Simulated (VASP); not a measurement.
# Rh (P6_3/mmc) in VASP: a series of runs, part 2 of 2

VASP 6.6.1. Earlier steps stand in the parts before.

## (3) Single point, PBEsol

INCAR reads:

```
SYSTEM = Rh
PREC = Accurate
ENCUT = 520
EDIFF = 1E-6
ISMEAR = 0
SIGMA = 0.15
LREAL = .FALSE.
LASPH = .TRUE.
NELM = 60
ALGO = Fast
ISIF = 2
LWAVE = .FALSE.
LCHARG = .FALSE.
GGA = PS
NBANDS = 38
```

KPOINTS reads:

```
regular mesh
0
G
  18 18 6
  0 0 0
```

POSCAR reads:

```
Rh
1.0
    2.5953000000      0.0000000000      0.0000000000
   -1.2976500000      2.2475957304      0.0000000000
    0.0000000000      0.0000000000      9.1930000000
Rh
4
Direct
    0.0000000000      0.0000000000      0.0000000000
    0.3333333333      0.6666666667      0.2500000000
    0.0000000000      0.0000000000      0.5000000000
    0.6666666667      0.3333333333      0.7500000000
```

Potentials or basis: VASP PAW PBE potentials, release 64 (Rh_pv).

Run with:

```bash
$ cat potpaw_PBE.64/Rh_pv/POTCAR > POTCAR
$ mpirun -np 1 vasp_std > vasp.out
```

OUTCAR:

```text
SYSTEM = Rh
   PREC = Accurate
   ENCUT = 520
   EDIFF = 1E-6
   ISMEAR = 0
   LREAL = .FALSE.
   LASPH = .TRUE.
   NELM = 60
   ISIF = 2
   GGA = PS

 ion  position               nearest neighbor table
   1  0.000  0.000  0.000-   2 2.74   4 2.74   2 2.74   4 2.74   4 2.74   2 2.74
   2  0.333  0.667  0.250-   1 2.74   3 2.74   1 2.74   3 2.74   1 2.74   3 2.74
   3  0.000  0.000  0.500-   2 2.74   4 2.74   2 2.74   4 2.74   4 2.74   2 2.74
   4  0.667  0.333  0.750-   1 2.74   3 2.74   1 2.74   3 2.74   1 2.74   3 2.74

  LATTYP: Found a hexagonal cell.
 ALAT       =     2.5953000000
 C/A-ratio  =     3.5421723885

  Lattice vectors:

 A1 = (   2.5953000000,   0.0000000000,   0.0000000000)
 A2 = (  -1.2976500000,   2.2475957304,   0.0000000000)
 A3 = (   0.0000000000,   0.0000000000,   9.1930000000)

Analysis of symmetry for initial positions (statically):
=====================================================================
 Subroutine PRICEL returns:
 Original cell was already a primitive cell.

 Routine SETGRP: Setting up the symmetry group for a
 hexagonal supercell.

 Subroutine GETGRP returns: Found 24 space group operations
 (whereof 12 operations were pure point group operations)
 out of a pool of 24 trial point group operations.

The static configuration has the point symmetry D_3d.
 The point group associated with its full space group is D_6h.

Analysis of symmetry for dynamics (positions and initial velocities):
=====================================================================
 Subroutine PRICEL returns:
 Original cell was already a primitive cell.

 Routine SETGRP: Setting up the symmetry group for a
 hexagonal supercell.

 Subroutine GETGRP returns: Found 24 space group operations
 (whereof 12 operations were pure point group operations)
 out of a pool of 24 trial point group operations.

The dynamic configuration has the point symmetry D_3d.
 The point group associated with its full space group is D_6h.

 Subroutine INISYM returns: Found 24 space group operations
[... 122 lines left out ...]
  volume/ion in A,a.u.               =      13.41        90.47
  Fermi-wavevector in a.u.,A,eV,Ry     =   1.699564  3.211711 39.300679  2.888518
  Thomas-Fermi vector in A             =   2.779858
   LORBIT       =      0    0 simple, 1 ext, 2 COOP (PROOUT), +10 PAW based schemes
   GGA     = PS    functional components
   LHFCALC =     F    Hartree Fock is set to
   AEXX    =    0.0000 exact exchange contribution
   IVDW    =     0    specifies the selected vdW correction
   LEPSILON=     F    determine dielectric tensor
   LRPA    =     F    only Hartree local field effects (RPA)
 non-spin polarized calculation
 RMM-DIIS sequential band-by-band and
 Gauss-broadening in eV      SIGMA  =   0.15
  energy-cutoff  :      520.00
  volume of cell :       53.62
 maximum number of plane-waves:      1464
 NGX is ok and might be reduce to    20

 number of electron      59.9999987 magnetization

 Free energy of the ion-electron system (eV)
  ---------------------------------------------------
  ext. energy  EPLUGINS =         0.00000000
  ---------------------------------------------------
  free energy    TOTEN  =       -32.20258872 eV

  energy without entropy =      -32.14112517  energy(sigma->0) =      -32.17185695

 E-fermi :  12.2240     XC(G=0): -14.3727

 val. band max:       12.2208191900   @ k =   0.1667   0.0000   0.3333
 cond. band min:      12.2243036370   @ k =   0.0556   0.0000   0.3333
 fundamental gap:      0.0034844470
 Fermi energy:        12.2240231574

 k-point     1 :       0.0000    0.0000    0.0000
  band No.  band energies     occupation
      1     -34.7993      2.00000
      2     -34.4885      2.00000
      3     -34.4763      2.00000
      4     -34.1874      2.00000
      5     -34.1874      2.00000
      6     -34.1572      2.00000
[... 973 lines left out ...]
     37      21.9460      0.00000
     38      22.1632      0.00000

 [... further k-points ...]

------------------------ aborting loop because EDIFF is reached ----------------------------------------

  FORCE on cell =-STRESS in cart. coord.  units (eV):
  Direction    XX          YY          ZZ          XY          YZ          ZX
  --------------------------------------------------------------------------------------
  -------------------------------------------------------------------------------------
  Total        5.3629918      5.3629918     -5.4428461      0.0000000      0.0000000      0.0000000
  in kB      160.2340056    160.2340056   -162.6198711      0.0000000      0.0000000      0.0000000
  external PRESSURE =      52.6160467 kB  Pullay stress =       0.0000000 kB

 VOLUME and BASIS-vectors are now :
 -----------------------------------------------------------------------------
  energy-cutoff  :      520.00
  volume of cell :       53.62
      direct lattice vectors                 reciprocal lattice vectors
     2.595300000  0.000000000  0.000000000     0.385311910  0.222459935  0.000000000
    -1.297650000  2.247595730  0.000000000     0.000000000  0.444919870  0.000000000
     0.000000000  0.000000000  9.193000000     0.000000000  0.000000000  0.108778418

 POSITION                                       TOTAL-FORCE (eV/Angst)
 -----------------------------------------------------------------------------------
      0.00000      0.00000      0.00000        -0.000000      0.000000     -0.000000
     -0.00000      1.49840      2.29825        -0.000000      0.000000     -0.000000
      0.00000      0.00000      4.59650        -0.000000      0.000000     -0.000000
      1.29765      0.74920      6.89475         0.000000     -0.000000      0.000000
 -----------------------------------------------------------------------------------
    total drift:                                0.000000     -0.000000      0.000000

  FREE ENERGIE OF THE ION-ELECTRON SYSTEM (eV)
  ---------------------------------------------------
  free  energy   TOTEN  =       -32.2025887218 eV

  energy  without entropy=      -32.1411251715  energy(sigma->0) =      -32.17185695
```

stdout:

```text
POSCAR found type information on POSCAR Rh
 POSCAR found :  1 types and       4 ions
 scaLAPACK will be used
 -----------------------------------------------------------------------------
|                                                                             |
|                                                                             |
|     You enforced a specific xc type in the INCAR file but a different       |
|     I HOPE YOU KNOW WHAT YOU ARE DOING!                                     |
|                                                                             |
 -----------------------------------------------------------------------------

 LDA part: xc-table for (Slater+PW92), standard interpolation
 POSCAR, INCAR and KPOINTS ok, starting setup
 FFT: planning ... GRIDC
 FFT: planning ... GRID_SOFT
 FFT: planning ... GRID
 WAVECAR not read
 entering main loop
```

Run time: 6 min. Hardware: 1 thread of Intel Xeon Platinum 8259CL at 2.50GHz (Skylake/Cascade Lake), shared host; peak memory 0.32 GiB.

What came out:

| Quantity | Value |
| --- | --- |
| Free energy | -32.2026 eV |
| Pressure | 5.3 GPa |
| Band gap on the k mesh | zero (bands 30 and 31 overlap by 2.24 eV) |

Stress tensor (GPa, compression positive):
```
 16.02   0.00   0.00
  0.00  16.02   0.00
  0.00   0.00 -16.26
```

Caveat: the stress differs along the axes, from -16 to 16 GPa; the PAW data sets were made with another functional, which shifts forces and pressure a little.

## (4) Single point, PBEsol

This run uses another cell than the first one, of 13.58 Å³/atom.

INCAR reads:

```
PREC = Accurate
ENCUT = 520
EDIFF = 1E-6
ISMEAR = 0
SIGMA = 0.15
LREAL = False
LASPH = True
NELM = 80
ALGO = Fast
ISIF = 2
LWAVE = False
LCHARG = False
GGA = PS
NBANDS = 38
```

KPOINTS reads:

```
regular mesh
0
Gamma
  18 18 6
```

POSCAR reads:

```
Rh
1.0
    2.7558000000      0.0000000000      0.0000000000
   -1.3779000000      2.3865928077      0.0000000000
    0.0000000000      0.0000000000      8.2620000000
Rh
4
Direct
    0.0000000000      0.0000000000      0.0000000000
    0.3333333333      0.6666666667      0.2500000000
    0.0000000000      0.0000000000      0.5000000000
    0.6666666667      0.3333333333      0.7500000000
```

Run with:

```bash
$ cat potpaw_PBE.64/Rh_pv/POTCAR > POTCAR
$ mpirun -np 1 vasp_std > vasp.out
```

It took 5.8 min on 1 thread of Intel Xeon Platinum 8259CL at 2.50GHz (Skylake/Cascade Lake), shared host; peak memory 0.32 GiB.

The run converged. Its results:

```
Free energy            : -32.2225 eV
Pressure               : 1.4 GPa
Band gap on the k mesh : zero (bands 30 and 31 overlap by 1.91 eV)
```

Stress tensor (GPa, compression positive):
```
-8.14  0.00  0.00
 0.00 -8.14  0.00
 0.00  0.00 20.39
```

Levels at points of the mesh, in eV from the Fermi level:
```
           k point  band 27  band 28  band 29  band 30  band 31  band 32  band 33  band 34
(0.00, 0.00, 0.00)    -2.49    -1.75    -1.75    -1.23    -1.23    -0.28    -0.28     0.61
(0.50, 0.00, 0.00)     0.31     0.32     0.60     0.68     0.84     0.96     1.07     2.16
(0.00, 0.00, 0.50)    -1.27    -1.27    -1.27    -1.27    -0.58    -0.58     0.11     0.11
(0.50, 0.00, 0.50)    -0.13    -0.13     0.21     0.21     0.61     0.61     2.69     2.69
```

Caveat: the stress differs along the axes, from -8 to 20 GPa; the PAW data sets were made with another functional, which shifts forces and pressure a little.

## (5) Summary

| cell | further INCAR settings | gap on the mesh (eV) | pressure (GPa) |
| --- | --- | --- | --- |
| a = 2.702, b = 2.702, c = 8.495 Å, angles 90.0, 90.0, 120.0°, 4 atoms | ALGO = Fast; EDIFF = 1e-07; NBANDS = 38 | none | 2.7 |
| a = 2.595, b = 2.595, c = 9.193 Å, angles 90.0, 90.0, 120.0°, 4 atoms | ALGO = Fast; EDIFF = 1e-06; NBANDS = 38 | none | 5.3 |
| a = 2.756, b = 2.756, c = 8.262 Å, angles 90.0, 90.0, 120.0°, 4 atoms | ALGO = Fast; EDIFF = 1e-06; NBANDS = 38 | none | 1.4 |

Alike in all rows: task single point; level PBEsol; potentials or basis VASP PAW PBE potentials, release 64 (Rh_pv); no spin polarisation; k mesh 18 × 18 × 6; cutoff (eV) 520; smearing gaussian 0.15 eV.

Caveats: the PAW data sets were made with another functional, which shifts forces and pressure a little; the stress differs along the axes, from -2 to 12 GPa (at least some runs); the stress differs along the axes, from -16 to 16 GPa (at least some runs); the stress differs along the axes, from -8 to 20 GPa (at least some runs).

Total energies depend on the potentials used, so only differences within one code and one set of settings carry meaning.
